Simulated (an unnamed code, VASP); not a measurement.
One calculation of Mg3AsPb, two programs

```
CELL_PARAMETERS angstrom
5.06374 0.00000 0.00000
0.00000 5.06374 0.00000
0.00000 0.00000 5.06374
ATOMIC_POSITIONS crystal
Mg 0.50000 0.00000 0.00000
Mg 0.00000 0.50000 0.00000
Mg 0.00000 0.00000 0.50000
As 0.00000 0.00000 0.00000
Pb 0.50000 0.50000 0.50000
```

Alike in both runs: functional PBE; k mesh 4 × 4 × 4; occupations gaussian, width 0.1 eV; no spin polarisation.

The unnamed code relaxed the structure, and its values are those at the end. VASP's run is a single point on that final structure, the one shown.

```csv
,VASP,unnamed code
version,VASP 6.6.1,unnamed code
potentials or method,"VASP PAW PBE potentials, release 64 (Mg, As, Pb_d)","scalar-relativistic, plane waves, PAW"
plane-wave cutoff (eV),520,420
valence electrons in the cell,25,59
```

```tsv
	VASP	unnamed code	unnamed code less VASP
gap on the k mesh at the Fermi level (eV)	none	none	-
pressure (GPa)	0.2	0.2	+0.04
```

A gap of «none» marks a metal or a gap that the smearing closes. VASP's potentials hold 25 valence electrons a cell and the unnamed code's 59, so a difference there can come from the potentials and not from the codes.

Spin-orbit coupling is off throughout.

Run times:

- unnamed code: 8.8 s of wall time on 1 thread of an Arm Neoverse V2, started by `dft run input.yaml --threads 1 --pin off --max-ram 2048MiB --backend cpu --events-out ev --progress --plain --runs-dir out`.

Each time is that of a single run on a shared host, so it is rough. The unnamed code's time covers its whole relaxation, of 3 steps. The unnamed code was a development build. These times show the scale of the cost.
